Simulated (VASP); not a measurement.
# In (Fmmm) in VASP: further runs, part 2 of 2

VASP 6.6.1.

### Step 3. Single point, PBEsol

Contents of INCAR:

```
SYSTEM = In
ALGO = Normal
EDIFF = 1E-6
ENCUT = 500
GGA = PS
GGA_COMPAT = .False.
ISIF = 2
ISMEAR = -1
LASPH = .True.
LCHARG = .False.
LREAL = .False.
LWAVE = .False.
NBANDS = 12
NELM = 120
PREC = Accurate
SIGMA = 0.05
```

Contents of KPOINTS:

```
k-points
0
Gamma
  8 8 8
  0 0 0
```

Contents of POSCAR:

```
In
1.0
   -1.8731126138      1.8731126138      1.8825252400
    1.8731126138     -1.8731126138      1.8825252400
    1.8919378662      1.8919378662     -1.8825252400
In
1
Direct
    0.0000000000      0.0000000000      0.0000000000
```

Potentials or basis: VASP PAW PBE potentials, release 64 (In_d).

Started as:

```
cat potpaw_PBE.64/In_d/POTCAR > POTCAR
mpirun -np 1 vasp_std > vasp.out
```

OUTCAR:

```text
SYSTEM = In
   EDIFF = 1E-6
   ENCUT = 500
   GGA = PS
   ISIF = 2
   ISMEAR = -1
   LASPH = .True.
   LREAL = .False.
   NELM = 120
   PREC = Accurate

 ion  position               nearest neighbor table
   1  0.000  0.000  0.000-

  LATTYP: Found a face centered orthorhombic cell.
 ALAT       =     3.7650504800
 B/A-ratio  =     1.4071424946
 C/A-ratio  =     1.4212846302

  Lattice vectors:

 A1 = (   3.7650504800,   0.0188252524,   0.0000000000)
 A2 = (   1.8919378662,   1.8919378662,   1.8825252400)
[... 538 lines left out ...]
     12      20.8187      0.00000

 [... further k-points ...]

------------------------ aborting loop because EDIFF is reached ----------------------------------------

  FORCE on cell =-STRESS in cart. coord.  units (eV):
  Direction    XX          YY          ZZ          XY          YZ          ZX
  --------------------------------------------------------------------------------------
  -------------------------------------------------------------------------------------
  Total       -0.2027578     -0.2027578     -0.1946129      0.0761957      0.0000000      0.0000000
  in kB      -12.1735298    -12.1735298    -11.6845143      4.5747700      0.0000000      0.0000000
  external PRESSURE =     -12.0105246 kB  Pullay stress =       0.0000000 kB

 VOLUME and BASIS-vectors are now :
 -----------------------------------------------------------------------------
  energy-cutoff  :      500.00
  volume of cell :       26.69
      direct lattice vectors                 reciprocal lattice vectors
    -1.873112614  1.873112614  1.882525240    -0.001328037  0.265607329  0.265600689
     1.873112614 -1.873112614  1.882525240     0.265607329 -0.001328037  0.265600689
     1.891937866  1.891937866 -1.882525240     0.264279292  0.264279292  0.000000000

 POSITION                                       TOTAL-FORCE (eV/Angst)
 -----------------------------------------------------------------------------------
      0.00000      0.00000      0.00000        -0.000000      0.000000      0.000000
 -----------------------------------------------------------------------------------
    total drift:                                0.000000      0.000000      0.000000

  FREE ENERGIE OF THE ION-ELECTRON SYSTEM (eV)
  ---------------------------------------------------
  free  energy   TOTEN  =        -2.9382514425 eV

  energy  without entropy=       -2.9288297797  energy(sigma->0) =       -2.93354061
```

OSZICAR:

```text
N       E                     dE             d eps       ncg     rms          rms(c)
DAV:   1     0.790890728452E+02    0.79089E+02   -0.60487E+03  2296   0.131E+03
DAV:   2     0.880474010058E+00   -0.78209E+02   -0.76141E+02  2380   0.291E+02
DAV:   3    -0.288748701418E+01   -0.37680E+01   -0.37572E+01  2688   0.647E+01
DAV:   4    -0.297548544727E+01   -0.87998E-01   -0.87958E-01  2948   0.975E+00
DAV:   5    -0.297904276972E+01   -0.35573E-02   -0.35570E-02  2988   0.170E+00    0.217E+00
DAV:   6    -0.294506457335E+01    0.33978E-01   -0.55519E-02  2824   0.479E+00    0.102E+00
DAV:   7    -0.293883992089E+01    0.62247E-02   -0.14412E-02  2948   0.222E+00    0.266E-01
DAV:   8    -0.293824861540E+01    0.59131E-03   -0.79848E-04  3068   0.476E-01    0.227E-02
DAV:   9    -0.293825070661E+01   -0.20912E-05   -0.92546E-06  3172   0.394E-02    0.149E-02
DAV:  10    -0.293825144251E+01   -0.73589E-06   -0.72040E-07  1756   0.100E-02
   1 F= -.29382514E+01 E0= -.29335406E+01  d E =-.942166E-02
```

It took 18 s on 1 thread of Intel Xeon Platinum 8375C at 2.90GHz (Ice Lake), shared host; peak memory 0.13 GiB.

What came out:

| Item | Value |
| --- | --- |
| Free energy | -2.9383 eV |
| Pressure | -1.2 GPa |
| Band gap on the k mesh | zero (an odd number of electrons rules out a gap without spin polarisation) |

Stress tensor (GPa, compression positive):
```
-1.22  0.46  0.00
 0.46 -1.22  0.00
 0.00  0.00 -1.17
```

Levels at points of the mesh, in eV from the Fermi level:
```
           k point  band 3  band 4  band 5  band 6  band 7  band 8  band 9  band 10
(0.00, 0.00, 0.00)  -14.68  -14.42  -14.42   -9.54   10.64   10.75   10.85    12.76
(0.50, 0.00, 0.00)  -14.44  -14.42  -14.25   -4.06   -3.24    5.69    7.14     9.79
(0.50, 0.50, 0.00)  -14.44  -14.43  -14.25   -3.97   -3.21    5.62    7.09     9.84
(0.00, 0.00, 0.50)  -14.43  -14.42  -14.26   -4.14   -3.27    5.77    7.16     9.93
(0.50, 0.50, 0.50)  -14.30  -14.30  -14.29    0.75    1.09    1.13    1.17     5.13
```

Caveat: the PAW data sets were made with another functional, which shifts forces and pressure a little; spin-orbit coupling is left out, which moves the levels of the heavy elements.

### Step 4. Single point, PBEsol

Contents of INCAR:

```
SYSTEM = In
PREC = Accurate
ENCUT = 500
EDIFF = 1E-6
ISMEAR = -1
SIGMA = 0.05
LREAL = .False.
LASPH = .True.
NELM = 120
ALGO = Normal
ISIF = 2
LWAVE = .False.
LCHARG = .False.
GGA = PS
NBANDS = 12
GGA_COMPAT = .False.
```

Contents of KPOINTS:

```
regular mesh
0
Gamma
  8 8 8
  0 0 0
```

Contents of POSCAR:

```
In
1.0
   -1.8636999876      1.8636999876      1.8825252400
    1.8636999876     -1.8636999876      1.8825252400
    1.9013504924      1.9013504924     -1.8825252400
In
1
Direct
    0.0000000000      0.0000000000      0.0000000000
```

Started as:

```
cat potpaw_PBE.64/In_d/POTCAR > POTCAR
mpirun -np 1 vasp_std > vasp.out
```

Run time: 16 s. Hardware: 1 thread of Intel Xeon Platinum 8375C at 2.90GHz (Ice Lake), shared host; peak memory 0.15 GiB.

It converged, with:

| Quantity | Value |
| --- | --- |
| Free energy | -2.9393 eV |
| Pressure | -1.2 GPa |
| Band gap on the k mesh | zero (an odd number of electrons rules out a gap without spin polarisation) |

Stress tensor (GPa, compression positive):
```
-1.19  0.71  0.00
 0.71 -1.19  0.00
 0.00  0.00 -1.14
```

Levels at points of the mesh, in eV from the Fermi level:
```tsv
k point	band 4	band 5	band 6	band 7	band 8	band 9
(0.00, 0.00, 0.00)	-14.42	-14.42	-9.54	10.53	10.76	10.94
(0.50, 0.00, 0.00)	-14.42	-14.25	-4.05	-3.24	5.67	7.16
(0.50, 0.50, 0.00)	-14.43	-14.24	-3.89	-3.18	5.55	7.06
(0.00, 0.00, 0.50)	-14.41	-14.26	-4.22	-3.30	5.85	7.20
(0.50, 0.50, 0.50)	-14.29	-14.28	0.75	1.06	1.13	1.21
```

Caveat: the PAW data sets were made with another functional, which shifts forces and pressure a little; spin-orbit coupling is left out, which moves the levels of the heavy elements.

### Step 5. Single point, PBEsol

Contents of INCAR:

```
SYSTEM = In
ALGO = Normal
EDIFF = 1E-6
ENCUT = 500
GGA = PS
GGA_COMPAT = .False.
ISIF = 2
ISMEAR = -1
LASPH = .True.
LCHARG = .False.
LREAL = .False.
LWAVE = .False.
NBANDS = 12
NELM = 120
PREC = Accurate
SIGMA = 0.05
```

Contents of KPOINTS:

```
k-points
0
Gamma
  8 8 8
  0 0 0
```

Contents of POSCAR:

```
In
1.0
   -1.8448747352      1.8448747352      1.8825252400
    1.8448747352     -1.8448747352      1.8825252400
    1.9201757448      1.9201757448     -1.8825252400
In
1
Direct
    0.0000000000      0.0000000000      0.0000000000
```

Started as:

```
cat potpaw_PBE.64/In_d/POTCAR > POTCAR
mpirun -np 1 vasp_std > vasp.out
```

It took 17 s on 1 thread of Intel Xeon Platinum 8375C at 2.90GHz (Ice Lake), shared host; peak memory 0.15 GiB.

Results (log left out):

```yaml
Free_energy: -2.9424 eV
Pressure: -1.1 GPa
Band_gap_on_the_k_mesh: zero (an odd number of electrons rules out a gap without spin polarisation)
```

Stress tensor (GPa, compression positive):
```
-1.04  1.15  0.00
 1.15 -1.04  0.00
 0.00  0.00 -1.20
```

Levels at points of the mesh, in eV from the Fermi level:
```
           k point  band 4  band 5  band 6  band 7  band 8  band 9
(0.00, 0.00, 0.00)  -14.40  -14.40   -9.53   10.28   10.78   11.09
(0.50, 0.00, 0.00)  -14.40  -14.23   -4.03   -3.22    5.61    7.28
(0.50, 0.50, 0.00)  -14.42  -14.21   -3.70   -3.10    5.42    7.01
(0.00, 0.00, 0.50)  -14.39  -14.25   -4.36   -3.33    6.01    7.30
(0.50, 0.50, 0.50)  -14.27  -14.24    0.78    1.00    1.14    1.31
```

Caveat: the PAW data sets were made with another functional, which shifts forces and pressure a little; spin-orbit coupling is left out, which moves the levels of the heavy elements.

### Step 6. Single point, PBEsol

Contents of INCAR:

```
SYSTEM = In
ALGO = Normal ; EDIFF = 1E-6
ENCUT = 500 ; GGA = PS
GGA_COMPAT = .False. ; ISIF = 2
ISMEAR = -1 ; LASPH = .True.
LCHARG = .True. ; LELF = .True.
LREAL = .False. ; LVHAR = .True.
LWAVE = .False. ; NBANDS = 12
NELM = 120 ; PREC = Accurate
SIGMA = 0.05
```

Contents of KPOINTS:

```
k-points
0
Gamma
  9 9 9
  0 0 0
```

Contents of POSCAR:

```
In
1.0
   -1.9201757448      1.9201757448      1.8825252400
    1.9201757448     -1.9201757448      1.8825252400
    1.8448747352      1.8448747352     -1.8825252400
In
1
Direct
    0.0000000000      0.0000000000      0.0000000000
```

Potentials or basis: VASP PAW PBE potentials, release 64 (In_d).

Started as:

```
cat potpaw_PBE.64/In_d/POTCAR > POTCAR
mpirun -np 1 vasp_std > vasp.out
```

Wall time 21 s (1 thread of Intel Xeon Platinum 8375C at 2.90GHz (Ice Lake), shared host); peak memory 0.14 GiB.

Results (log left out):

* Free energy: -2.9690 eV
* Pressure: -1.0 GPa
* Band gap on the k mesh: zero (an odd number of electrons rules out a gap without spin polarisation)

Stress tensor (GPa, compression positive):
```
-0.97 -0.14  0.00
-0.14 -0.97  0.00
 0.00  0.00 -1.02
```

Levels at points of the mesh, in eV from the Fermi level:
```
           k point  band 3  band 4  band 5  band 6  band 7  band 8  band 9  band 10
(0.00, 0.00, 0.00)  -14.59  -14.36  -14.36   -9.49   10.31   10.82   11.12    12.71
```

Caveat: the PAW data sets were made with another functional, which shifts forces and pressure a little; spin-orbit coupling is left out, which moves the levels of the heavy elements.

### Step 7. Overview

| cell | k mesh | gap on the mesh (eV) | pressure (GPa) |
| --- | --- | --- | --- |
| a = 3.272, b = 3.272, c = 3.250 Å, angles 109.5, 109.5, 109.7°, 1 atom | 8 × 8 × 8 | none | -1.2 |
| a = 3.250, b = 3.250, c = 3.272 Å, angles 109.5, 109.5, 109.2°, 1 atom | 8 × 8 × 8 | none | -1.2 |
| a = 3.239, b = 3.239, c = 3.282 Å, angles 109.5, 109.5, 108.9°, 1 atom | 8 × 8 × 8 | none | -1.2 |
| a = 3.217, b = 3.217, c = 3.304 Å, angles 109.5, 109.5, 108.4°, 1 atom | 8 × 8 × 8 | none | -1.1 |
| a = 3.304, b = 3.304, c = 3.217 Å, angles 109.5, 109.5, 110.5°, 1 atom | 9 × 9 × 9 | none | -1.0 |

Alike in all rows: task single point; level PBEsol; potentials or basis VASP PAW PBE potentials, release 64 (In_d); no spin polarisation; cutoff (eV) 500; smearing fermi-dirac 0.05 eV.

Caveats: the PAW data sets were made with another functional, which shifts forces and pressure a little; spin-orbit coupling is left out, which moves the levels of the heavy elements.

Absolute energies hang on the potentials; compare differences alone.
